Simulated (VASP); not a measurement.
# Zr3TiB4 in VASP: further runs

Runs on Zr3TiB4. Level: PBE. Tasks: single point.

All numbers are computed with VASP 6.6.1; they aren't measurements. Logs are shortened: lines on timing, memory, paths and dates and some standing lists are left out, and cuts for length are marked.

## Step 1: The cell of the first run

The structure is cubic, space group I-43m (No. 217). Conventional cell: a = 5.961 Å, b = 5.961 Å, c = 5.961 Å, α = 90.00°, β = 90.00°, γ = 90.00°. Within 3.4 Å of Zr (site symmetry -42m) lie 8 B at 2.55 to 2.62 Å and 4 Zr at 2.98 Å and 2 Ti at 2.98 Å. Within 3.3 Å of Ti (site symmetry -43m) lie 8 B at 2.47 to 2.69 Å and 6 Zr at 2.98 Å. B (site symmetry 3m) has 2 Ti at 2.47 to 2.69 Å and 6 Zr at 2.55 to 2.62 Å and 6 B at 2.99 Å within 3.3 Å.

The cell was generated, and may not be a known phase.

## Step 2: Single point, PBE

File INCAR:

```
PREC     = Accurate       # precision mode
ENCUT    = 500            # plane-wave cutoff, eV
EDIFF    = 1E-6           # SCF threshold, eV
ISMEAR   = 0              # smearing method
SIGMA    = 0.2            # smearing width, eV
LREAL    = F              # projectors in reciprocal space
LASPH    = T              # aspherical terms in the spheres
NELM     = 120            # most SCF steps
ALGO     = Normal         # electronic algorithm
ISIF     = 2              # what is computed and relaxed
LWAVE    = F              # write WAVECAR
LCHARG   = T              # write CHGCAR
GGA      = PE             # functional
LELF     = T              # ELF
LVHAR    = T            
NBANDS   = 40             # bands
GGA_COMPAT= F
```

File KPOINTS:

```
regular mesh
0
Gamma
  4 4 4
```

File POSCAR:

```
Zr3TiB4
1.0
   -2.9803401650      2.9803401650      2.9803401650
    2.9803401650     -2.9803401650      2.9803401650
    2.9803401650      2.9803401650     -2.9803401650
Zr Ti B
3 1 4
Direct
    0.5000000000      0.0000000000      0.5000000000
    0.0000000000      0.5000000000      0.5000000000
    0.5000000000      0.5000000000      0.0000000000
    0.0000000000      0.0000000000      0.0000000000
    0.0000000000      0.0000000000      0.4792425417
    0.0000000000      0.4792425417      0.0000000000
    0.4792425417      0.0000000000      0.0000000000
    0.5207574583      0.5207574583      0.5207574583
```

Potentials or basis: VASP PAW PBE potentials, release 64 (Zr_sv, Ti_sv, B).

Command:

```
$ cat potpaw_PBE.64/Zr_sv/POTCAR potpaw_PBE.64/Ti_sv/POTCAR potpaw_PBE.64/B/POTCAR > POTCAR
$ mpirun -np 1 vasp_std > vasp.out
```

OUTCAR:

```text
PREC = Accurate
   ENCUT = 500
   EDIFF = 1E-6
   ISMEAR = 0
   LREAL = F
   LASPH = T
   NELM = 120
   ISIF = 2
   GGA = PE

 ion  position               nearest neighbor table
   1  0.500  0.000  0.500-   6 2.55   8 2.55   7 2.55   5 2.55   5 2.62   8 2.62   7 2.62   6 2.62
                             3 2.98   3 2.98   4 2.98   4 2.98   2 2.98   2 2.98
   2  0.000  0.500  0.500-   7 2.55   8 2.55   6 2.55   5 2.55   5 2.62   6 2.62   8 2.62   7 2.62
                             3 2.98   4 2.98   4 2.98   3 2.98   1 2.98   1 2.98
   3  0.500  0.500  0.000-   5 2.55   8 2.55   7 2.55   6 2.55   8 2.62   6 2.62   7 2.62   5 2.62
                             2 2.98   1 2.98   4 2.98   2 2.98   4 2.98   1 2.98
   4  0.000  0.000  0.000-   5 2.47   6 2.47   7 2.47   8 2.47   2 2.98   3 2.98   1 2.98   2 2.98
                             1 2.98   3 2.98
   5  0.000  0.000  0.479-   4 2.47   2 2.55   1 2.55   3 2.55   2 2.62   1 2.62   3 2.62
   6  0.000  0.479  0.000-   4 2.47   3 2.55   2 2.55   1 2.55   2 2.62   3 2.62   1 2.62
   7  0.479  0.000  0.000-   4 2.47   3 2.55   1 2.55   2 2.55   1 2.62   3 2.62   2 2.62
   8  0.521  0.521  0.521-   4 2.47   2 2.55   3 2.55   1 2.55   3 2.62   1 2.62   2 2.62

  LATTYP: Found a body centered cubic cell.
 ALAT       =     5.9606803300

  Lattice vectors:

 A1 = (  -2.9803401650,   2.9803401650,   2.9803401650)
 A2 = (   2.9803401650,  -2.9803401650,   2.9803401650)
 A3 = (   2.9803401650,   2.9803401650,  -2.9803401650)

Analysis of symmetry for initial positions (statically):
=====================================================================
 Subroutine PRICEL returns:
 Original cell was already a primitive cell.

 Routine SETGRP: Setting up the symmetry group for a
 body centered cubic supercell.

 Subroutine GETGRP returns: Found 24 space group operations
 (whereof 24 operations were pure point group operations)
 out of a pool of 48 trial point group operations.

The static configuration has the point symmetry T_d .

Analysis of symmetry for dynamics (positions and initial velocities):
=====================================================================
 Subroutine PRICEL returns:
 Original cell was already a primitive cell.

 Routine SETGRP: Setting up the symmetry group for a
 body centered cubic supercell.

 Subroutine GETGRP returns: Found 24 space group operations
 (whereof 24 operations were pure point group operations)
 out of a pool of 48 trial point group operations.

The dynamic configuration has the point symmetry T_d .

 Subroutine INISYM returns: Found 24 space group operations
 (whereof 24 operations are pure point group operations),
 and found     1 'primitive' translations

----------------------------------------------------------------------------------------

                                     Primitive cell

  volume of cell :     105.8906

  direct lattice vectors                    reciprocal lattice vectors
    -2.980340165  2.980340165  2.980340165     0.000000000  0.167766085  0.167766085
     2.980340165 -2.980340165  2.980340165     0.167766085  0.000000000  0.167766085
     2.980340165  2.980340165 -2.980340165     0.167766085  0.167766085  0.000000000

  length of vectors
     5.162100590  5.162100590  5.162100590     0.237257072  0.237257072  0.237257072

  position of ions in fractional coordinates (direct lattice)
     0.500000000  0.000000000  0.500000000
     0.000000000  0.500000000  0.500000000
     0.500000000  0.500000000  0.000000000
     0.000000000  0.000000000  0.000000000
     0.000000000  0.000000000  0.479242542
     0.000000000  0.479242542  0.000000000
     0.479242542  0.000000000  0.000000000
     0.520757458  0.520757458  0.520757458

  ion indices of the primitive-cell ions
   primitive index   ion index
                 1           1
                 2           2
                 3           3
                 4           4
                 5           5
                 6           6
                 7           7
                 8           8

----------------------------------------------------------------------------------------

 KPOINTS: regular mesh

Automatic generation of k-mesh.
 Grid dimensions read from file:
 generate k-points for:    4    4    4

 Generating k-lattice:

  Cartesian coordinates                     Fractional coordinates (reciprocal lattice)
     0.000000000  0.041941521  0.041941521     0.250000000  0.000000000  0.000000000
     0.041941521  0.000000000  0.041941521     0.000000000  0.250000000  0.000000000
     0.041941521  0.041941521  0.000000000     0.000000000  0.000000000  0.250000000

  Length of vectors
     0.059314268  0.059314268  0.059314268

  Shift w.r.t. Gamma in fractional coordinates (k-lattice)
     0.000000000  0.000000000  0.000000000

 Subroutine IBZKPT returns following result:
 ===========================================

 Found      8 irreducible k-points:

 Following reciprocal coordinates:
            Coordinates               Weight
  0.000000  0.000000  0.000000      1.000000
  0.250000  0.000000  0.000000     12.000000
  0.500000  0.000000  0.000000      6.000000
  0.250000  0.250000  0.000000     24.000000
  0.250000  0.250000  0.250000      2.000000
 -0.250000  0.250000  0.250000      6.000000
  0.500000  0.500000  0.250000     12.000000
  0.500000  0.500000  0.500000      1.000000
   k-points           NKPTS =      8   k-points in BZ     NKDIM =      8   number of bands    NBANDS=     40
   number of dos      NEDOS =    301   number of ions     NIONS =      8
   total plane-waves  NPLWV =  64000
   dimension x,y,z NGX =    40 NGY =   40 NGZ =   40
   dimension x,y,z NGXF=    80 NGYF=   80 NGZF=   80
   ions per type =               3   1   4
   NGX,Y,Z   is equivalent  to a cutoff of  12.88, 12.88, 12.88 a.u.
   NGXF,Y,Z  is equivalent  to a cutoff of  25.76, 25.76, 25.76 a.u.
 SYSTEM =  unknown system
   PREC   = accura    normal or accurate (medium, high low for compatibility)
   ISTART =      0    job   : 0-new  1-cont  2-samecut
   ICHARG =      2    charge: 1-file 2-atom 10-const
   ISPIN  =      1    spin polarized calculation?
   LNONCOLLINEAR =      F non collinear calculations
   LSORBIT =      F    spin-orbit coupling
   LASPH  =      T    aspherical Exc in radial PAW
   ENCUT  =  500.0 eV  36.75 Ry    6.06 a.u.   9.41  9.41  9.41*2*pi/ulx,y,z
   NELM   =    120;   NELMIN=  2; NELMDL= -5     # of ELM steps
   EDIFF  = 0.1E-05   stopping-criterion for ELM
   LREAL  =      F    real-space projection
   EDIFFG = 0.1E-04   stopping-criterion for IOM
   NSW    =      0    number of steps for IOM
   IBRION =     -1    ionic relax: 0-MD 1-quasi-New 2-CG
   NFREE  =      0    steps in history (QN), initial steepest desc. (CG)
   ISIF   =      2    stress and relaxation
   ISYM   =      2    0-nonsym 1-usesym 2-fastsym
   POTIM  = 0.5000    time-step for ionic-motion
   TEBEG  =    0.0;   TEEND  =   0.0 temperature during run
   PSTRESS=    0.0 pullay stress
   NELECT =      60.0000    total number of electrons
   NUPDOWN=      -1.0000    fix difference up-down
   EMIN   =  10.00;   EMAX   =-10.00  energy-range for DOS
   EFERMI =   0.00;   METHOD = LEGACY
   ISMEAR =     0;   SIGMA  =   0.20  broadening in eV -4-tet -1-fermi 0-gaus
   EFERMI_NEDOS =   21; number of points for ismear=-14 and -15
   IALGO  =     38    algorithm
   IMIX   =      4    mixing-type and parameters
     AMIX     =   0.40;   BMIX     =  1.00
     AMIX_MAG =   1.60;   BMIX_MAG =  1.00
  volume/ion in A,a.u.               =      13.24        89.32
  Fermi-wavevector in a.u.,A,eV,Ry     =   1.354688  2.559990 24.969149  1.835181
  Thomas-Fermi vector in A             =   2.481839
   LORBIT       =      0    0 simple, 1 ext, 2 COOP (PROOUT), +10 PAW based schemes
   GGA     = PE    functional components
   LHFCALC =     F    Hartree Fock is set to
   AEXX    =    0.0000 exact exchange contribution
   IVDW    =     0    specifies the selected vdW correction
   LEPSILON=     F    determine dielectric tensor
   LRPA    =     F    only Hartree local field effects (RPA)
 non-spin polarized calculation
 Gauss-broadening in eV      SIGMA  =   0.20
  energy-cutoff  :      500.00
  volume of cell :      105.89
 maximum number of plane-waves:      2731
 NGX is ok and might be reduce to    40
   NGX = 19   NGY = 19   NGZ = 19

 number of electron      59.9999996 magnetization

 Free energy of the ion-electron system (eV)
  ---------------------------------------------------
  ext. energy  EPLUGINS =         0.00000000
  ---------------------------------------------------
  free energy    TOTEN  =       -59.25900733 eV

  energy without entropy =      -59.04698373  energy(sigma->0) =      -59.15299553

 E-fermi :   9.3736     XC(G=0): -11.8905

 val. band max:        9.3617528115   @ k =   0.5000   0.5000   0.2500
 cond. band min:       9.3813741465   @ k =   0.5000   0.5000   0.2500
 fundamental gap:      0.0196213350
 Fermi energy:         9.3735599232

 k-point     1 :       0.0000    0.0000    0.0000
  band No.  band energies     occupation
      1     -47.6321      2.00000
      2     -39.1704      2.00000
      3     -38.9983      2.00000
      4     -38.9983      2.00000
      5     -23.9169      2.00000
      6     -23.9169      2.00000
[... 32 lines left out ...]
     39      11.9520      0.00000
     40      11.9520      0.00000

 k-point     2 :       0.2500    0.0000    0.0000
  band No.  band energies     occupation
      1     -47.6321      2.00000
      2     -39.1484      2.00000
      3     -39.0205      2.00000
      4     -38.9993      2.00000
      5     -23.9169      2.00000
      6     -23.9134      2.00000
[... 247 lines left out ...]
     39      13.1327      0.00000
     40      13.2738      0.00000

 k-point     8 :       0.5000    0.5000    0.5000
  band No.  band energies     occupation
      1     -47.6321      2.00000
      2     -39.1106      2.00000
      3     -39.1106      2.00000
      4     -38.9459      2.00000
      5     -23.9175      2.00000
      6     -23.9175      2.00000
[... 32 lines left out ...]
     39      13.6763      0.00000
     40      13.6763      0.00000

------------------------ aborting loop because EDIFF is reached ----------------------------------------

  FORCE on cell =-STRESS in cart. coord.  units (eV):
  Direction    XX          YY          ZZ          XY          YZ          ZX
  --------------------------------------------------------------------------------------
  -------------------------------------------------------------------------------------
  Total       -0.0634037     -0.0634037     -0.0634037      0.0000000     -0.0000000      0.0000000
  in kB       -0.9593300     -0.9593300     -0.9593300      0.0000000     -0.0000000      0.0000000
  external PRESSURE =      -0.9593300 kB  Pullay stress =       0.0000000 kB

 VOLUME and BASIS-vectors are now :
 -----------------------------------------------------------------------------
  energy-cutoff  :      500.00
  volume of cell :      105.89
      direct lattice vectors                 reciprocal lattice vectors
    -2.980340165  2.980340165  2.980340165     0.000000000  0.167766085  0.167766085
     2.980340165 -2.980340165  2.980340165     0.167766085  0.000000000  0.167766085
     2.980340165  2.980340165 -2.980340165     0.167766085  0.167766085  0.000000000

 POSITION                                       TOTAL-FORCE (eV/Angst)
 -----------------------------------------------------------------------------------
      0.00000      2.98034      0.00000        -0.000000      0.000000      0.000000
      2.98034      0.00000      0.00000        -0.000000      0.000000      0.000000
      0.00000      0.00000      2.98034        -0.000000      0.000000      0.000000
      0.00000      0.00000      0.00000        -0.000000      0.000000      0.000000
      1.42831      1.42831     -1.42831         0.011720      0.011720     -0.011720
      1.42831     -1.42831      1.42831         0.011720     -0.011720      0.011720
     -1.42831      1.42831      1.42831        -0.011720      0.011720      0.011720
      1.55203      1.55203      1.55203        -0.011720     -0.011720     -0.011720
 -----------------------------------------------------------------------------------
    total drift:                                0.000003      0.000003      0.000004

  FREE ENERGIE OF THE ION-ELECTRON SYSTEM (eV)
  ---------------------------------------------------
  free  energy   TOTEN  =       -59.2590073314 eV

  energy  without entropy=      -59.0469837308  energy(sigma->0) =      -59.15299553
```

Run time: 64 s. Hardware: 1 thread of Intel Xeon (Emerald Rapids), shared host; peak memory 0.25 GiB.

Results:

```yaml
Free_energy: -59.2590 eV
Pressure: -0.1 GPa
Largest_force: 0.020 eV/Å
Band_gap_on_the_k_mesh: zero (bands 30 and 31 overlap by 0.93 eV)
```

Forces in eV/Å, atoms in the order of the input:
```
Zr   0.000  0.000  0.000
Zr   0.000  0.000  0.000
Zr   0.000  0.000  0.000
Ti   0.000  0.000  0.000
B    0.012  0.012 -0.012
B    0.012 -0.012  0.012
B   -0.012  0.012  0.012
B   -0.012 -0.012 -0.012
```

Levels at points of the mesh, in eV from the Fermi level:
```tsv
k point	band 28	band 29	band 30	band 31	band 32	band 33
(0.00, 0.00, 0.00)	-1.64	-1.23	-0.78	-0.78	1.34	1.34
(0.50, 0.00, 0.00)	-1.56	0.08	0.15	0.57	0.65	0.99
(0.50, 0.50, 0.50)	-0.78	-0.78	-0.45	-0.45	-0.45	-0.41
```

Caveat: the k points lie up to 0.37 Å⁻¹ apart, too coarse for converged energies and pressures of a metal.

## Step 3: Single point, PBE

This run uses another cell than the first one, of 13.18 Å³/atom.

File INCAR:

```
  ALGO = Normal
  EDIFF = 1E-6
  ENCUT = 500
  GGA = PE
  GGA_COMPAT = False
  ISIF = 2
  ISMEAR = 0
  LASPH = True
  LCHARG = False
  LREAL = False
  LWAVE = False
  NBANDS = 40
  NELM = 120
  PREC = Accurate
  SIGMA = 0.2
```

File KPOINTS:

```
k-points
0
Gamma
  4 4 4
```

File POSCAR:

```
Zr3TiB4
1.0
   -2.9757463139      2.9757463139      2.9757463139
    2.9757463139     -2.9757463139      2.9757463139
    2.9757463139      2.9757463139     -2.9757463139
Zr Ti B
3 1 4
Direct
    0.0000000000      0.5000000000      0.5000000000
    0.5000000000      0.0000000000      0.5000000000
    0.5000000000      0.5000000000      0.0000000000
    0.0000000000      0.0000000000      0.0000000000
    0.5000000000      0.5000000000      0.5000000000
    0.0000000000      0.0000000000      0.5000000000
    0.0000000000      0.5000000000      0.0000000000
    0.5000000000      0.0000000000      0.0000000000
```

Potentials or basis: VASP PAW PBE potentials, release 64 (Zr_sv, Ti_sv, B).

Command:

```
$ cat potpaw_PBE.64/Zr_sv/POTCAR potpaw_PBE.64/Ti_sv/POTCAR potpaw_PBE.64/B/POTCAR > POTCAR
$ mpirun -np 1 vasp_std > vasp.out
```

OUTCAR:

```text
EDIFF = 1E-6
   ENCUT = 500
   GGA = PE
   ISIF = 2
   ISMEAR = 0
   LASPH = True
   LREAL = False
   NELM = 120
   PREC = Accurate

 ion  position               nearest neighbor table
   1  0.000  0.500  0.500-   5 2.58   6 2.58   7 2.58   8 2.58   7 2.58   6 2.58   5 2.58   8 2.58
                             4 2.98   4 2.98   2 2.98   3 2.98   2 2.98   3 2.98
   2  0.500  0.000  0.500-   5 2.58   6 2.58   7 2.58   8 2.58   8 2.58   5 2.58   6 2.58   7 2.58
                             4 2.98   3 2.98   1 2.98   4 2.98   1 2.98   3 2.98
   3  0.500  0.500  0.000-   5 2.58   6 2.58   7 2.58   8 2.58   5 2.58   8 2.58   7 2.58   6 2.58
[... 543 lines left out ...]
  Total        0.0758217      0.0758217      0.0758217     -0.0000000     -0.0000000     -0.0000000
  in kB        1.1525415      1.1525415      1.1525415     -0.0000000     -0.0000000     -0.0000000
  external PRESSURE =       1.1525415 kB  Pullay stress =       0.0000000 kB

 VOLUME and BASIS-vectors are now :
 -----------------------------------------------------------------------------
  energy-cutoff  :      500.00
  volume of cell :      105.40
      direct lattice vectors                 reciprocal lattice vectors
    -2.975746314  2.975746314  2.975746314     0.000000000  0.168025076  0.168025076
     2.975746314 -2.975746314  2.975746314     0.168025076  0.000000000  0.168025076
     2.975746314  2.975746314 -2.975746314     0.168025076  0.168025076  0.000000000

 POSITION                                       TOTAL-FORCE (eV/Angst)
 -----------------------------------------------------------------------------------
      2.97575      0.00000      0.00000         0.000000      0.000000      0.000000
      0.00000      2.97575      0.00000         0.000000     -0.000000     -0.000000
      0.00000      0.00000      2.97575        -0.000000      0.000000     -0.000000
      0.00000      0.00000      0.00000        -0.000000     -0.000000      0.000000
      1.48787      1.48787      1.48787        -0.000000      0.000000      0.000000
      1.48787      1.48787     -1.48787        -0.000000     -0.000000      0.000000
      1.48787     -1.48787      1.48787        -0.000000     -0.000000      0.000000
     -1.48787      1.48787      1.48787        -0.000000      0.000000      0.000000
 -----------------------------------------------------------------------------------
    total drift:                               -0.000000     -0.000000      0.000000

  FREE ENERGIE OF THE ION-ELECTRON SYSTEM (eV)
  ---------------------------------------------------
  free  energy   TOTEN  =       -59.2623360264 eV

  energy  without entropy=      -59.0442126565  energy(sigma->0) =      -59.15327434
```

Run time: 65 s. Hardware: 1 thread of AMD EPYC (Zen 3), shared host; peak memory 0.21 GiB.

What came out:

| Property | Result |
| --- | --- |
| Free energy | -59.2623 eV |
| Pressure | 0.1 GPa |
| Band gap on the k mesh | zero (bands 30 and 31 overlap by 0.93 eV) |

Levels at points of the mesh, in eV from the Fermi level:
| k point | band 27 | band 28 | band 29 | band 30 | band 31 | band 32 | band 33 | band 34 |
| --- | --- | --- | --- | --- | --- | --- | --- | --- |
| (0.00, 0.00, 0.00) | -1.68 | -1.68 | -1.17 | -0.78 | -0.78 | 1.42 | 1.42 | 1.42 |
| (0.50, 0.00, 0.00) | -2.00 | -1.58 | 0.08 | 0.15 | 0.57 | 0.70 | 0.97 | 1.20 |
| (0.50, 0.50, 0.50) | -1.01 | -0.80 | -0.80 | -0.49 | -0.49 | -0.49 | -0.44 | -0.44 |

Caveat: the k points lie up to 0.37 Å⁻¹ apart, too coarse for converged energies and pressures of a metal.

The gap in the log of VASP goes by the Fermi energy; the results here count the filled bands.